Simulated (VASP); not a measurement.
# TeWSe in VASP: single point with PBEsol+D3(BJ)

Aim: the single point of TeWSe with PBEsol+D3(BJ).

All numbers are computed with VASP 6.6.1; they aren't measurements. Logs are shortened: lines on timing, memory, paths and dates and some standing lists are left out, and cuts for length are marked.

### 1 The cell of the first run

The cell holds a slab with vacuum, 3 atoms: a = 3.368 Å, b = 3.368 Å, c = 25.020 Å, α = 90.00°, β = 90.00°, γ = 120.00°.

### 2 Single point, PBEsol+D3(BJ)

File INCAR:

```
PREC = Accurate
ENCUT = 400
EDIFF = 1E-6
ISMEAR = 0
SIGMA = 0.04
LREAL = False
LASPH = True
NELM = 120
ALGO = Normal
ISIF = 2
LWAVE = False
LCHARG = False
LDIPOL = True
IDIPOL = 3
DIPOL = 0.5 0.5 0.622
GGA = PS
IVDW = 12
NBANDS = 20
GGA_COMPAT = False
NELMDL = -8
```

File KPOINTS:

```
regular mesh
0
Gamma
  12 12 1
```

File POSCAR:

```
TeWSe
1.0
    3.3683163625      0.0000000000      0.0000000000
   -1.6841581813      2.9170475379      0.0000000000
    0.0000000000      0.0000000000     25.0200000000
Se W Te
1 1 1
Direct
    0.3333333333      0.6666666667      0.5541178326
    0.6666666667      0.3333333333      0.6187347303
    0.3333333333      0.6666666667      0.6933543702
```

Potentials or basis: VASP PAW PBE potentials, release 64 (Se, W_sv, Te).

The run is started by

```
> cat potpaw_PBE.64/Se/POTCAR potpaw_PBE.64/W_sv/POTCAR potpaw_PBE.64/Te/POTCAR > POTCAR
> mpirun -np 1 vasp_std > vasp.out
```

OUTCAR:

```text
PREC = Accurate
   ENCUT = 400
   EDIFF = 1E-6
   ISMEAR = 0
   LREAL = False
   LASPH = True
   NELM = 120
   ISIF = 2
   GGA = PS
   IVDW = 12
   NELMDL = -8
 IVDW          = 12

 ion  position               nearest neighbor table
   1  0.333  0.667  0.554-   2 2.53   2 2.53   2 2.53
   2  0.667  0.333  0.619-   1 2.53   1 2.53   1 2.53   3 2.70   3 2.70   3 2.70
   3  0.333  0.667  0.693-   2 2.70   2 2.70   2 2.70

  LATTYP: Found a hexagonal cell.
 ALAT       =     3.3683163625
 C/A-ratio  =     7.4280433627

  Lattice vectors:

 A1 = (   3.3683163625,   0.0000000000,   0.0000000000)
 A2 = (  -1.6841581813,   2.9170475379,   0.0000000000)
 A3 = (   0.0000000000,   0.0000000000,  25.0200000000)

Analysis of symmetry for initial positions (statically):
=====================================================================
 Subroutine PRICEL returns:
 Original cell was already a primitive cell.

 Routine SETGRP: Setting up the symmetry group for a
 hexagonal supercell.

 Subroutine GETGRP returns: Found  6 space group operations
 (whereof  6 operations were pure point group operations)
 out of a pool of 24 trial point group operations.

The static configuration has the point symmetry C_3v.

Analysis of symmetry for dynamics (positions and initial velocities):
=====================================================================
 Subroutine PRICEL returns:
 Original cell was already a primitive cell.

 Routine SETGRP: Setting up the symmetry group for a
 hexagonal supercell.

 Subroutine GETGRP returns: Found  6 space group operations
 (whereof  6 operations were pure point group operations)
 out of a pool of 24 trial point group operations.

The dynamic configuration has the point symmetry C_3v.

 Subroutine INISYM returns: Found  6 space group operations
 (whereof  6 operations are pure point group operations),
 and found     1 'primitive' translations

----------------------------------------------------------------------------------------

                                     Primitive cell

  volume of cell :     245.8350

  direct lattice vectors                    reciprocal lattice vectors
     3.368316362  0.000000000  0.000000000     0.296884227  0.171406188  0.000000000
    -1.684158181  2.917047538  0.000000000     0.000000000  0.342812377  0.000000000
     0.000000000  0.000000000 25.020000000     0.000000000  0.000000000  0.039968026

  length of vectors
     3.368316362  3.368316363 25.020000000     0.342812377  0.342812377  0.039968026

  position of ions in fractional coordinates (direct lattice)
     0.333333333  0.666666667  0.554117833
     0.666666667  0.333333333  0.618734730
     0.333333333  0.666666667  0.693354370

  ion indices of the primitive-cell ions
   primitive index   ion index
                 1           1
                 2           2
                 3           3

----------------------------------------------------------------------------------------

 KPOINTS: regular mesh

Automatic generation of k-mesh.
 Grid dimensions read from file:
 generate k-points for:   12   12    1

 Generating k-lattice:

  Cartesian coordinates                     Fractional coordinates (reciprocal lattice)
     0.024740352  0.014283849  0.000000000     0.083333333  0.000000000  0.000000000
     0.000000000  0.028567698  0.000000000     0.000000000  0.083333333  0.000000000
     0.000000000  0.000000000  0.039968026     0.000000000  0.000000000  1.000000000

  Length of vectors
     0.028567698  0.028567698  0.039968026

  Shift w.r.t. Gamma in fractional coordinates (k-lattice)
     0.000000000  0.000000000  0.000000000

 Subroutine IBZKPT returns following result:
 ===========================================

 Found     19 irreducible k-points:

 Following reciprocal coordinates:
            Coordinates               Weight
  0.000000  0.000000  0.000000      1.000000
  0.083333  0.000000  0.000000      6.000000
  0.166667  0.000000  0.000000      6.000000
  0.250000  0.000000  0.000000      6.000000
  0.333333  0.000000  0.000000      6.000000
  0.416667  0.000000  0.000000      6.000000
[... 11 lines left out ...]
  0.333333  0.250000  0.000000     12.000000
  0.333333  0.333333  0.000000      2.000000
   k-points           NKPTS =     19   k-points in BZ     NKDIM =     19   number of bands    NBANDS=     20
   number of dos      NEDOS =    301   number of ions     NIONS =      3
   total plane-waves  NPLWV =  96768
   dimension x,y,z NGX =    24 NGY =   24 NGZ =  168
   dimension x,y,z NGXF=    48 NGYF=   48 NGZF=  336
   ions per type =               1   1   1
   NGX,Y,Z   is equivalent  to a cutoff of  11.85, 11.85, 11.16 a.u.
   NGXF,Y,Z  is equivalent  to a cutoff of  23.69, 23.69, 22.33 a.u.
 SYSTEM =  unknown system
   PREC   = accura    normal or accurate (medium, high low for compatibility)
   ISTART =      0    job   : 0-new  1-cont  2-samecut
   ICHARG =      2    charge: 1-file 2-atom 10-const
   ISPIN  =      1    spin polarized calculation?
   LNONCOLLINEAR =      F non collinear calculations
   LSORBIT =      F    spin-orbit coupling
   LASPH  =      T    aspherical Exc in radial PAW
   ENCUT  =  400.0 eV  29.40 Ry    5.42 a.u.   5.49  5.49 40.80*2*pi/ulx,y,z
   NELM   =    120;   NELMIN=  2; NELMDL= -8     # of ELM steps
   EDIFF  = 0.1E-05   stopping-criterion for ELM
   LREAL  =      F    real-space projection
   EDIFFG = 0.1E-04   stopping-criterion for IOM
   NSW    =      0    number of steps for IOM
   IBRION =     -1    ionic relax: 0-MD 1-quasi-New 2-CG
   NFREE  =      0    steps in history (QN), initial steepest desc. (CG)
   ISIF   =      2    stress and relaxation
   ISYM   =      2    0-nonsym 1-usesym 2-fastsym
   POTIM  = 0.5000    time-step for ionic-motion
   TEBEG  =    0.0;   TEEND  =   0.0 temperature during run
   PSTRESS=    0.0 pullay stress
   NELECT =      26.0000    total number of electrons
   NUPDOWN=      -1.0000    fix difference up-down
   EMIN   =  10.00;   EMAX   =-10.00  energy-range for DOS
   EFERMI =   0.00;   METHOD = LEGACY
   ISMEAR =     0;   SIGMA  =   0.04  broadening in eV -4-tet -1-fermi 0-gaus
   EFERMI_NEDOS =   21; number of points for ismear=-14 and -15
   IALGO  =     38    algorithm
   IMIX   =      4    mixing-type and parameters
     AMIX     =   0.40;   BMIX     =  1.00
     AMIX_MAG =   1.60;   BMIX_MAG =  1.00
  volume/ion in A,a.u.               =      81.94       552.99
  Fermi-wavevector in a.u.,A,eV,Ry     =   0.774197  1.463020  8.155070  0.599381
  Thomas-Fermi vector in A             =   1.876202
   LORBIT       =      0    0 simple, 1 ext, 2 COOP (PROOUT), +10 PAW based schemes
   GGA     = PS    functional components
   LHFCALC =     F    Hartree Fock is set to
   AEXX    =    0.0000 exact exchange contribution
   IVDW    =    12    specifies the selected vdW correction
   LEPSILON=     F    determine dielectric tensor
   LRPA    =     F    only Hartree local field effects (RPA)
 non-spin polarized calculation
 Gauss-broadening in eV      SIGMA  =   0.04
  energy-cutoff  :      400.00
  volume of cell :      245.83
 maximum number of plane-waves:      4537
 NGX is ok and might be reduce to    24
   NGX = 11   NGY = 11   NGZ = 81

 dipolmoment           0.000000      0.000000      0.000001 electrons x Angstroem

 number of electron      26.0000002 magnetization

 dipolmoment           0.000000      0.000000     -0.036390 electrons x Angstroem

 Free energy of the ion-electron system (eV)
  ---------------------------------------------------
  ext. energy  EPLUGINS =         0.00000000
  ---------------------------------------------------
  free energy    TOTEN  =       -22.04568091 eV

  energy without entropy =      -22.04568091  energy(sigma->0) =      -22.04568091

 E-fermi :  -1.3752     XC(G=0):  -3.3498

 val. band max:       -1.7375032576   @ k =   0.3333   0.3333   0.0000
 cond. band min:      -0.2077680696   @ k =   0.1667   0.1667   0.0000
 fundamental gap:      1.5297351879
 Fermi energy:        -1.3752158695

 k-point     1 :       0.0000    0.0000    0.0000
  band No.  band energies     occupation
      1     -75.5323      2.00000
      2     -39.8008      2.00000
      3     -39.6735      2.00000
      4     -39.6735      2.00000
      5     -15.9553      2.00000
      6     -14.4573      2.00000
[... 12 lines left out ...]
     19       3.1016      0.00000
     20       3.2918      0.00000

 k-point     2 :       0.0833    0.0000    0.0000
  band No.  band energies     occupation
      1     -75.5318      2.00000
      2     -39.7984      2.00000
      3     -39.6858      2.00000
      4     -39.6764      2.00000
      5     -15.8589      2.00000
      6     -14.3807      2.00000
[... 12 lines left out ...]
     19       3.3324      0.00000
     20       3.4201      0.00000

 k-point     3 :       0.1667    0.0000    0.0000
  band No.  band energies     occupation
      1     -75.5305      2.00000
      2     -39.7918      2.00000
      3     -39.7194      2.00000
      4     -39.6843      2.00000
      5     -15.5873      2.00000
      6     -14.1514      2.00000
[... 12 lines left out ...]
     19       3.7370      0.00000
     20       3.7913      0.00000

 k-point     4 :       0.2500    0.0000    0.0000
  band No.  band energies     occupation
      1     -75.5286      2.00000
      2     -39.7829      2.00000
      3     -39.7649      2.00000
      4     -39.6951      2.00000
      5     -15.1955      2.00000
      6     -13.7733      2.00000
[... 12 lines left out ...]
     19       4.2455      0.00000
     20       4.3796      0.00000

 k-point     5 :       0.3333    0.0000    0.0000
  band No.  band energies     occupation
      1     -75.5268      2.00000
      2     -39.8101      2.00000
      3     -39.7737      2.00000
      4     -39.7059      2.00000
      5     -14.7792      2.00000
      6     -13.2707      2.00000
[... 12 lines left out ...]
     19       4.2792      0.00000
     20       4.8336      0.00000

 k-point     6 :       0.4167    0.0000    0.0000
  band No.  band energies     occupation
      1     -75.5254      2.00000
      2     -39.8428      2.00000
      3     -39.7671      2.00000
      4     -39.7138      2.00000
      5     -14.4579      2.00000
      6     -12.7543      2.00000
[... 12 lines left out ...]
     19       4.4920      0.00000
     20       4.9460      0.00000

 k-point     7 :       0.5000    0.0000    0.0000
  band No.  band energies     occupation
      1     -75.5250      2.00000
      2     -39.8548      2.00000
      3     -39.7647      2.00000
      4     -39.7166      2.00000
      5     -14.3363      2.00000
      6     -12.5076      2.00000
[... 12 lines left out ...]
     19       4.7578      0.00000
     20       5.1615      0.00000
[... 162 lines left out ...]
 k-point    15 :       0.3333    0.1667    0.0000
  band No.  band energies     occupation
      1     -75.5250      2.00000
      2     -39.8321      2.00000
      3     -39.7647      2.00000
      4     -39.7398      2.00000
      5     -14.3483      2.00000
      6     -12.5656      2.00000
[... 12 lines left out ...]
     19       5.1923      0.00000
     20       5.8971      0.00000

 k-point    16 :       0.4167    0.1667    0.0000
  band No.  band energies     occupation
      1     -75.5245      2.00000
      2     -39.8400      2.00000
      3     -39.7626      2.00000
      4     -39.7448      2.00000
      5     -14.2430      2.00000
      6     -12.3398      2.00000
[... 12 lines left out ...]
     19       5.5150      0.00000
     20       6.0628      0.00000

 k-point    17 :       0.2500    0.2500    0.0000
  band No.  band energies     occupation
      1     -75.5250      2.00000
      2     -39.8214      2.00000
      3     -39.7647      2.00000
      4     -39.7507      2.00000
      5     -14.3523      2.00000
      6     -12.5837      2.00000
[... 12 lines left out ...]
     19       5.2407      0.00000
     20       5.4762      0.00000

 k-point    18 :       0.3333    0.2500    0.0000
  band No.  band energies     occupation
      1     -75.5243      2.00000
      2     -39.8237      2.00000
      3     -39.7688      2.00000
      4     -39.7614      2.00000
      5     -14.1889      2.00000
      6     -12.2408      2.00000
[... 12 lines left out ...]
     19       4.7778      0.00000
     20       6.0749      0.00000

 k-point    19 :       0.3333    0.3333    0.0000
  band No.  band energies     occupation
      1     -75.5240      2.00000
      2     -39.8099      2.00000
      3     -39.7902      2.00000
      4     -39.7602      2.00000
      5     -14.1301      2.00000
      6     -12.1110      2.00000
[... 12 lines left out ...]
     19       4.1953      0.00000
     20       6.4772      0.00000

------------------------ aborting loop because EDIFF is reached ----------------------------------------

 vacuum level on the upper side and lower side of the slab       (xc-potential included)        -0.334         0.321

 Edisp (eV)   -0.96885

 E8    (eV) :    -0.6879

  FORCE on cell =-STRESS in cart. coord.  units (eV):
  Direction    XX          YY          ZZ          XY          YZ          ZX
  --------------------------------------------------------------------------------------
  -------------------------------------------------------------------------------------
  Total      -0.43256    -0.43256     0.28364     0.00000     0.00000     0.00000
  in kB      -2.81909    -2.81909     1.84856     0.00000     0.00000     0.00000
  external pressure =       -1.26 kB  Pullay stress =        0.00 kB

 VOLUME and BASIS-vectors are now :
 -----------------------------------------------------------------------------
  energy-cutoff  :      400.00
  volume of cell :      245.83
      direct lattice vectors                 reciprocal lattice vectors
     3.368316362  0.000000000  0.000000000     0.296884227  0.171406188  0.000000000
    -1.684158181  2.917047538  0.000000000     0.000000000  0.342812377  0.000000000
     0.000000000  0.000000000 25.020000000     0.000000000  0.000000000  0.039968026

 POSITION                                       TOTAL-FORCE (eV/Angst)
 -----------------------------------------------------------------------------------
     -0.00000      1.94470     13.86403        -0.000000      0.000000     -0.104513
      1.68416      0.97235     15.48074         0.000000      0.000000      0.028648
     -0.00000      1.94470     17.34773         0.000000     -0.000000      0.075864
 -----------------------------------------------------------------------------------
    total drift:                               -0.000000      0.000000      0.000245

  FREE ENERGIE OF THE ION-ELECTRON SYSTEM (eV)
  ---------------------------------------------------
  free  energy   TOTEN  =       -23.0145331783 eV

  energy  without entropy=      -23.0145331783  energy(sigma->0) =      -23.01453318

 vacuum level on the upper side and lower side of the slab         2.920         3.591
```

Wall time 2.2 min (1 thread of Intel Xeon 8481C, shared host); peak memory 0.34 GiB.

What came out:

* Free energy: -23.0145 eV
* Largest force: 0.105 eV/Å
* Band gap on the k mesh: 1.53 eV
* Dispersion energy per atom: -0.323 eV

Forces in eV/Å, atoms in the order of the input:
```
Se   0.000  0.000 -0.105
W    0.000  0.000  0.029
Te   0.000  0.000  0.076
```

Caveat: the PAW data sets were made with another functional, which shifts forces and pressure a little; spin-orbit coupling is left out, which moves the levels of the heavy elements.
